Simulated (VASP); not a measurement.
# InP (R3m) in VASP: further runs

The runs below take InP through single point, with PBE.

Everything below comes from runs of VASP 6.6.1. Logs are shortened: lines on timing, memory, paths and dates and some standing lists are left out, and cuts for length are marked.

### Step 1. The cell of the first run

The structure is trigonal, space group R3m (No. 160). Conventional cell: a = 4.094 Å, b = 4.094 Å, c = 10.353 Å, α = 90.00°, β = 90.00°, γ = 120.00°. Within 3.3 Å of In (site symmetry 3m) lie 4 P at 2.53 to 2.55 Å. P (site symmetry 3m) has 4 In at 2.53 to 2.55 Å within 3.3 Å.

### Step 2. Single point, PBE (epitaxial 111 strain -2.0%)

The input, INCAR:

```
SYSTEM = InP
  PREC = Accurate
  ENCUT = 520
  EDIFF = 1E-6
  ISMEAR = -1
  SIGMA = 0.02
  LREAL = .False.
  LASPH = .True.
  NELM = 60
  ALGO = Normal
  ISIF = 2
  LWAVE = .False.
  LCHARG = .False.
  GGA = PE
  NBANDS = 16
```

The input, KPOINTS:

```
Automatic mesh
0
Gamma
  8 8 8
  0 0 0
```

The input, POSCAR:

```
InP
1.0
    0.0626561245      2.9573680066      2.9573680066
    2.9573680066      0.0626561245      2.9573680066
    2.9573680066      2.9573680066      0.0626561245
In P
1 1
Direct
    0.0018189870      0.0018189870      0.0018189870
    0.2481810130      0.2481810130      0.2481810130
```

Potentials or basis: VASP PAW PBE potentials, release 64 (In_d, P).

On the command line:

```
> cat potpaw_PBE.64/In_d/POTCAR potpaw_PBE.64/P/POTCAR > POTCAR
> mpirun -np 1 vasp_std > vasp.out
```

OUTCAR:

```text
SYSTEM = InP
   PREC = Accurate
   ENCUT = 520
   EDIFF = 1E-6
   ISMEAR = -1
   LREAL = .False.
   LASPH = .True.
   NELM = 60
   ISIF = 2
   GGA = PE

 ion  position               nearest neighbor table
   1  0.002  0.002  0.002-   2 2.53   2 2.53   2 2.53   2 2.55
   2  0.248  0.248  0.248-   1 2.53   1 2.53   1 2.53   1 2.55

  LATTYP: Found a trigonal (rhomboedric) cell.
 ALAT       =     4.1828192458
 COS(alpha) =     0.5210695033

  Lattice vectors:

 A1 = (   0.0626561245,   2.9573680066,   2.9573680066)
 A2 = (   2.9573680066,   0.0626561245,   2.9573680066)
 A3 = (   2.9573680066,   2.9573680066,   0.0626561245)

Analysis of symmetry for initial positions (statically):
=====================================================================
 Subroutine PRICEL returns:
 Original cell was already a primitive cell.

 Routine SETGRP: Setting up the symmetry group for a
 trigonal (rhombohedral) supercell.

 Subroutine GETGRP returns: Found  6 space group operations
 (whereof  6 operations were pure point group operations)
 out of a pool of 12 trial point group operations.

The static configuration has the point symmetry C_3v.

Analysis of symmetry for dynamics (positions and initial velocities):
=====================================================================
 Subroutine PRICEL returns:
 Original cell was already a primitive cell.

 Routine SETGRP: Setting up the symmetry group for a
 trigonal (rhombohedral) supercell.

 Subroutine GETGRP returns: Found  6 space group operations
 (whereof  6 operations were pure point group operations)
 out of a pool of 12 trial point group operations.

The dynamic configuration has the point symmetry C_3v.

 Subroutine INISYM returns: Found  6 space group operations
 (whereof  6 operations are pure point group operations),
 and found     1 'primitive' translations

----------------------------------------------------------------------------------------

                                     Primitive cell

  volume of cell :      50.0867

  direct lattice vectors                    reciprocal lattice vectors
     0.062656124  2.957368007  2.957368007    -0.174539337  0.170918187  0.170918187
     2.957368007  0.062656124  2.957368007     0.170918187 -0.174539337  0.170918187
     2.957368007  2.957368007  0.062656124     0.170918187  0.170918187 -0.174539337

  length of vectors
     4.182819246  4.182819246  4.182819246     0.298144317  0.298144317  0.298144317

  position of ions in fractional coordinates (direct lattice)
     0.001818987  0.001818987  0.001818987
     0.248181013  0.248181013  0.248181013

  ion indices of the primitive-cell ions
   primitive index   ion index
                 1           1
                 2           2

----------------------------------------------------------------------------------------

 KPOINTS: Automatic mesh

Automatic generation of k-mesh.
 Grid dimensions read from file:
 generate k-points for:    8    8    8

 Generating k-lattice:

  Cartesian coordinates                     Fractional coordinates (reciprocal lattice)
    -0.021817417  0.021364773  0.021364773     0.125000000  0.000000000 -0.000000000
     0.021364773 -0.021817417  0.021364773     0.000000000  0.125000000 -0.000000000
     0.021364773  0.021364773 -0.021817417     0.000000000  0.000000000  0.125000000

  Length of vectors
     0.037268040  0.037268040  0.037268040

  Shift w.r.t. Gamma in fractional coordinates (k-lattice)
     0.000000000  0.000000000  0.000000000

 Subroutine IBZKPT returns following result:
 ===========================================

 Found     65 irreducible k-points:

 Following reciprocal coordinates:
            Coordinates               Weight
  0.000000  0.000000  0.000000      1.000000
  0.125000  0.000000  0.000000      6.000000
  0.250000  0.000000  0.000000      6.000000
  0.375000  0.000000 -0.000000      6.000000
  0.500000  0.000000  0.000000      3.000000
  0.125000  0.125000 -0.000000      6.000000
[... 16 lines left out ...]
  0.250000  0.125000  0.125000      6.000000
  0.375000  0.125000  0.125000      6.000000
 [... further k-points ...]
   k-points           NKPTS =     65   k-points in BZ     NKDIM =     65   number of bands    NBANDS=     16
   number of dos      NEDOS =    301   number of ions     NIONS =      2
   total plane-waves  NPLWV =  32768
   dimension x,y,z NGX =    32 NGY =   32 NGZ =   32
   dimension x,y,z NGXF=    64 NGYF=   64 NGZF=   64
   ions per type =               1   1
   NGX,Y,Z   is equivalent  to a cutoff of  12.72, 12.72, 12.72 a.u.
   NGXF,Y,Z  is equivalent  to a cutoff of  25.44, 25.44, 25.44 a.u.
 SYSTEM =  InP
   PREC   = accura    normal or accurate (medium, high low for compatibility)
   ISTART =      0    job   : 0-new  1-cont  2-samecut
   ICHARG =      2    charge: 1-file 2-atom 10-const
   ISPIN  =      1    spin polarized calculation?
   LNONCOLLINEAR =      F non collinear calculations
   LSORBIT =      F    spin-orbit coupling
   LASPH  =      T    aspherical Exc in radial PAW
   ENCUT  =  520.0 eV  38.22 Ry    6.18 a.u.   7.78  7.78  7.78*2*pi/ulx,y,z
   NELM   =     60;   NELMIN=  2; NELMDL= -5     # of ELM steps
   EDIFF  = 0.1E-05   stopping-criterion for ELM
   LREAL  =      F    real-space projection
   EDIFFG = 0.1E-04   stopping-criterion for IOM
   NSW    =      0    number of steps for IOM
   IBRION =     -1    ionic relax: 0-MD 1-quasi-New 2-CG
   NFREE  =      0    steps in history (QN), initial steepest desc. (CG)
   ISIF   =      2    stress and relaxation
   ISYM   =      2    0-nonsym 1-usesym 2-fastsym
   POTIM  = 0.5000    time-step for ionic-motion
   TEBEG  =    0.0;   TEEND  =   0.0 temperature during run
   PSTRESS=    0.0 pullay stress
   NELECT =      18.0000    total number of electrons
   NUPDOWN=      -1.0000    fix difference up-down
   EMIN   =  10.00;   EMAX   =-10.00  energy-range for DOS
   EFERMI =   0.00;   METHOD = LEGACY
   ISMEAR =    -1;   SIGMA  =   0.02  broadening in eV -4-tet -1-fermi 0-gaus
   EFERMI_NEDOS =   21; number of points for ismear=-14 and -15
   IALGO  =     38    algorithm
   IMIX   =      4    mixing-type and parameters
     AMIX     =   0.40;   BMIX     =  1.00
     AMIX_MAG =   1.60;   BMIX_MAG =  1.00
  volume/ion in A,a.u.               =      25.04       169.00
  Fermi-wavevector in a.u.,A,eV,Ry     =   1.163925  2.199499 18.432092  1.354721
  Thomas-Fermi vector in A             =   2.300469
   LORBIT       =      0    0 simple, 1 ext, 2 COOP (PROOUT), +10 PAW based schemes
   GGA     = PE    functional components
   LHFCALC =     F    Hartree Fock is set to
   AEXX    =    0.0000 exact exchange contribution
   IVDW    =     0    specifies the selected vdW correction
   LEPSILON=     F    determine dielectric tensor
   LRPA    =     F    only Hartree local field effects (RPA)
 non-spin polarized calculation
  energy-cutoff  :      520.00
  volume of cell :       50.09
 maximum number of plane-waves:      1369
   NGX = 15   NGY = 15   NGZ = 15

 number of electron      17.9999998 magnetization

 Free energy of the ion-electron system (eV)
  ---------------------------------------------------
  ext. energy  EPLUGINS =         0.00000000
  ---------------------------------------------------
  free energy    TOTEN  =        -8.36606327 eV

  energy without entropy =       -8.36606327  energy(sigma->0) =       -8.36606327

 E-fermi :   5.6444     XC(G=0):  -9.3063

 val. band max:        5.3185625646   @ k =   0.0000   0.0000   0.0000
 cond. band min:       5.9541328448   @ k =   0.0000   0.0000   0.0000
 fundamental gap:      0.6355702802
 Fermi energy:         5.6443650303

 k-point     1 :       0.0000    0.0000    0.0000
  band No.  band energies     occupation
      1      -8.9541      2.00000
      2      -8.9541      2.00000
      3      -8.9524      2.00000
      4      -8.7994      2.00000
      5      -8.7994      2.00000
      6      -6.3060      2.00000
[... 8 lines left out ...]
     15      14.7041      0.00000
     16      14.7041      0.00000

 k-point     2 :       0.1250    0.0000    0.0000
  band No.  band energies     occupation
      1      -8.9743      2.00000
      2      -8.9461      2.00000
      3      -8.9446      2.00000
      4      -8.7999      2.00000
      5      -8.7990      2.00000
      6      -6.1227      2.00000
[... 8 lines left out ...]
     15      14.1004      0.00000
     16      14.6521      0.00000

 k-point     3 :       0.2500    0.0000    0.0000
  band No.  band energies     occupation
      1      -9.0206      2.00000
      2      -8.9292      2.00000
      3      -8.9280      2.00000
      4      -8.7985      2.00000
      5      -8.7951      2.00000
      6      -5.6104      2.00000
[... 8 lines left out ...]
     15      13.9665      0.00000
     16      14.3608      0.00000

 k-point     4 :       0.3750    0.0000   -0.0000
  band No.  band energies     occupation
      1      -9.0638      2.00000
      2      -8.9168      2.00000
      3      -8.9157      2.00000
      4      -8.7923      2.00000
      5      -8.7864      2.00000
      6      -4.9224      2.00000
[... 8 lines left out ...]
     15      14.5963      0.00000
     16      15.0017      0.00000

 k-point     5 :       0.5000    0.0000    0.0000
  band No.  band energies     occupation
      1      -9.0810      2.00000
      2      -8.9132      2.00000
      3      -8.9121      2.00000
      4      -8.7883      2.00000
      5      -8.7812      2.00000
      6      -4.5274      2.00000
[... 8 lines left out ...]
     15      15.5877      0.00000
     16      16.1835      0.00000

 k-point     6 :       0.1250    0.1250   -0.0000
  band No.  band energies     occupation
      1      -8.9872      2.00000
      2      -8.9395      2.00000
      3      -8.9374      2.00000
      4      -8.8057      2.00000
      5      -8.7942      2.00000
      6      -6.0667      2.00000
[... 8 lines left out ...]
     15      14.8434      0.00000
     16      15.0572      0.00000

 k-point     7 :       0.2500    0.1250   -0.0000
  band No.  band energies     occupation
      1      -9.0236      2.00000
      2      -8.9260      2.00000
      3      -8.9197      2.00000
      4      -8.8099      2.00000
      5      -8.7892      2.00000
      6      -5.6678      2.00000
[... 8 lines left out ...]
     15      14.6756      0.00000
     16      15.6922      0.00000

 k-point     8 :       0.3750    0.1250    0.0000
  band No.  band energies     occupation
      1      -9.0614      2.00000
      2      -8.9152      2.00000
      3      -8.9055      2.00000
      4      -8.8058      2.00000
      5      -8.7841      2.00000
      6      -5.0255      2.00000
[... 8 lines left out ...]
     15      15.1621      0.00000
     16      15.3804      0.00000

 k-point     9 :       0.5000    0.1250    0.0000
  band No.  band energies     occupation
      1      -9.0831      2.00000
      2      -8.9104      2.00000
      3      -8.9010      2.00000
      4      -8.7950      2.00000
      5      -8.7838      2.00000
      6      -4.4661      2.00000
[... 8 lines left out ...]
     15      15.6643      0.00000
     16      16.0228      0.00000
[... 172 lines left out ...]
 k-point    19 :       0.5000    0.3750    0.0000
  band No.  band energies     occupation
      1      -9.1286      2.00000
      2      -8.8663      2.00000
      3      -8.8516      2.00000
      4      -8.8410      2.00000
      5      -8.7687      2.00000
      6      -4.0382      2.00000
[... 8 lines left out ...]
     15      16.0655      0.00000
     16      17.3205      0.00000

 k-point    20 :      -0.3750    0.3750    0.0000
  band No.  band energies     occupation
      1      -9.1152      2.00000
      2      -8.8827      2.00000
      3      -8.8582      2.00000
      4      -8.8257      2.00000
      5      -8.7795      2.00000
      6      -3.8923      2.00000
[... 8 lines left out ...]
     15      15.1068      0.00000
     16      18.0632      0.00000

 k-point    21 :       0.5000    0.5000   -0.0000
  band No.  band energies     occupation
      1      -9.1423      2.00000
      2      -8.8524      2.00000
      3      -8.8511      2.00000
      4      -8.8428      2.00000
      5      -8.7632      2.00000
      6      -3.9054      2.00000
[... 8 lines left out ...]
     15      16.0331      0.00000
     16      16.9990      0.00000

 k-point    22 :       0.1250    0.1250    0.1250
  band No.  band energies     occupation
      1      -8.9691      2.00000
      2      -8.9474      2.00000
      3      -8.9474      2.00000
      4      -8.7992      2.00000
      5      -8.7992      2.00000
      6      -6.1359      2.00000
[... 8 lines left out ...]
     15      14.1306      0.00000
     16      14.5948      0.00000

 k-point    23 :       0.2500    0.1250    0.1250
  band No.  band energies     occupation
      1      -8.9987      2.00000
      2      -8.9384      2.00000
      3      -8.9314      2.00000
      4      -8.8028      2.00000
      5      -8.7953      2.00000
      6      -5.8504      2.00000
[... 8 lines left out ...]
     15      14.1205      0.00000
     16      15.5777      0.00000

 k-point    24 :       0.3750    0.1250    0.1250
  band No.  band energies     occupation
      1      -9.0414      2.00000
      2      -8.9204      2.00000
      3      -8.9167      2.00000
      4      -8.8000      2.00000
      5      -8.7927      2.00000
      6      -5.2722      2.00000
[... 8 lines left out ...]
     15      14.7158      0.00000
     16      15.4578      0.00000

 [... further k-points ...]
[... 5 lines left out ...]
  --------------------------------------------------------------------------------------
  -------------------------------------------------------------------------------------
  Total        1.1328018      1.1328018      1.1328018     -0.2994063     -0.2994063     -0.2994063
  in kB       36.2361513     36.2361513     36.2361513     -9.5774326     -9.5774326     -9.5774326
  external PRESSURE =      36.2361513 kB  Pullay stress =       0.0000000 kB

 VOLUME and BASIS-vectors are now :
 -----------------------------------------------------------------------------
  energy-cutoff  :      520.00
  volume of cell :       50.09
      direct lattice vectors                 reciprocal lattice vectors
     0.062656124  2.957368007  2.957368007    -0.174539337  0.170918187  0.170918187
     2.957368007  0.062656124  2.957368007     0.170918187 -0.174539337  0.170918187
     2.957368007  2.957368007  0.062656124     0.170918187  0.170918187 -0.174539337

 POSITION                                       TOTAL-FORCE (eV/Angst)
 -----------------------------------------------------------------------------------
      0.01087      0.01087      0.01087         0.005117      0.005117      0.005117
      1.48348      1.48348      1.48348        -0.005117     -0.005117     -0.005117
 -----------------------------------------------------------------------------------
    total drift:                                0.000160      0.000160      0.000160

  FREE ENERGIE OF THE ION-ELECTRON SYSTEM (eV)
  ---------------------------------------------------
  free  energy   TOTEN  =        -8.3660632689 eV

  energy  without entropy=       -8.3660632684  energy(sigma->0) =       -8.36606327
```

It took 54 s on 1 thread of Intel Xeon 8259CL, shared host; peak memory 0.2 GiB.

Results:

- Free energy: -8.3661 eV
- Pressure: 3.6 GPa
- Largest force: 0.009 eV/Å
- Band gap on the k mesh: 0.64 eV, direct

Forces in eV/Å, atoms in the order of the input:
```
In   0.005  0.005  0.005
P   -0.005 -0.005 -0.005
```

Stress tensor (GPa, compression positive):
```
 3.62 -0.96 -0.96
-0.96  3.62 -0.96
-0.96 -0.96  3.62
```

Caveat: the cell differs from its parent crystal (epitaxial 111 strain -2.0%); spin-orbit coupling is left out, which moves the levels of the heavy elements.

[end of part 1 of 3]
